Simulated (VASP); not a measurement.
Mg:

```
Mg
1.0
    -1.83599    1.83599    1.67940
     1.83599   -1.83599    1.67940
     1.83599    1.83599   -1.67940
Mg
1
Direct
  0.00000 0.00000 0.00000
```

Base run:

| Quantity | Value |
| --- | --- |
| Program | VASP 6.6.1 |
| Functional | RPBE |
| Potentials or basis | VASP PAW PBE potentials, release 64 (Mg) |
| Cutoff | 600 eV |
| k mesh | 11 × 11 × 11 |
| Occupations | gaussian, width 0.02 eV |
| Spin | no spin polarisation |

Its results: band gap on the k mesh zero (bands 1 and 2 overlap by 4.28 eV); pressure 1.6 GPa.

The run is repeated on the same cell with these changes: functional from RPBE to PBE; occupations from gaussian, width 0.02 eV to gaussian, width 0.1 eV. What comes out?

Band gap on the k mesh zero (bands 1 and 2 overlap by 4.33 eV); pressure 0.4 GPa.

Caveats: the PAW data sets were made with another functional, which shifts forces and pressure a little (at least some runs).

Wall times: PBE single point, 13 s; RPBE single point, 14 s. They ran on one MPI rank of AMD EPYC 9R45 (Zen 5). Launch command: `mpirun -np 1 vasp_std > vasp.out`. The times give a sense of scale, and aren't a controlled comparison. The hosts were shared with other jobs.
